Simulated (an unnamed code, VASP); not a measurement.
Sc in VASP and in the unnamed code

The input INCAR:

```
PREC = Accurate ; ENCUT = 600
EDIFF = 1E-6 ; ISMEAR = 0
SIGMA = 0.1 ; LREAL = False
LASPH = True ; NELM = 60
ALGO = Fast ; ISIF = 3
LWAVE = False ; LCHARG = False
GGA = RP ; IBRION = 2
NSW = 100 ; EDIFFG = -0.002
```

The input KPOINTS:

```
regular mesh
0
Gamma
  12 12 8
```

Contents of POSCAR:

```
Sc
1.0
    3.2912249500      0.0000000000      0.0000000000
   -1.6456124800      2.8502844200      0.0000000000
    0.0000000000      0.0000000000      5.3325723900
Sc
2
Direct
    0.3333333300      0.6666666700      0.2500000000
    0.6666666700      0.3333333300      0.7500000000
```

Input for the unnamed code:

```yaml
crystal:
  lattice:
    - [3.29122495, 0.0, 0.0]
    - [-1.64561248, 2.85028442, 0.0]
    - [0.0, 0.0, 5.33257239]
  atoms:
    - { symbol: Sc, position: [0.33333333, 0.66666667, 0.25] }
    - { symbol: Sc, position: [0.66666667, 0.33333333, 0.75] }
basis:
  ecutwfc: 420
kpoints:
  mp_grid: { grid: [12, 12, 8] }
hamiltonian:
  xc: rpbe
  pseudopotentials: { kind: paw, paw: { folder: soft_1 } }
scf:
  occupations: { method: gaussian, width: 0.1 }
output:
  forces: true
  stress: true
  eigenvalues: true
  write_density: true
  write_potential: true
  elf: true
  volumetric_format: npy
relax:
  adjacent_minimum: "off"
  f_tol: 0.002
  max_steps: 80
  cell: { stress_tol: 0.02 }
```

Alike in both runs: task relaxation of cell and atoms; functional RPBE; k mesh 12 × 12 × 8; occupations gaussian, width 0.1 eV; no spin polarisation.

|  | VASP | unnamed code |
| --- | --- | --- |
| version | VASP 6.6.1 | unnamed code |
| potentials or method | VASP PAW PBE potentials, release 64 (Sc_sv) | scalar-relativistic, plane waves, PAW |
| plane-wave cutoff (eV) | 600 | 420 |
| valence electrons in the cell | 22 | 22 |

|  | VASP | unnamed code | unnamed code less VASP |
| --- | --- | --- | --- |
| gap on the k mesh at the Fermi level, each at its own relaxed structure (eV) | none | none | - |
| relaxed volume (Å³/atom) | 25.63 | 25.60 | -0.039 |
| relaxed length of the cell vector where the two differ most in proportion (Å) | 5.245 | 5.241 | -0.0036 |

VASP's potentials were made for PBE, not for RPBE. A gap of «none» marks a metal or a gap that the smearing closes.

Cost of the runs:

- unnamed code: 4.9 s of wall time on 4 threads of an Arm Neoverse V2, started by `dft run input.yaml --threads 4 --pin off --max-ram 10240MiB --backend cpu --events-out ev --progress --plain --runs-dir out`.

Each run was timed once on a host shared with other jobs, which can slow it. The unnamed code's time covers its whole relaxation, of 5 steps. The unnamed code was a development build. These times show the scale of the cost.
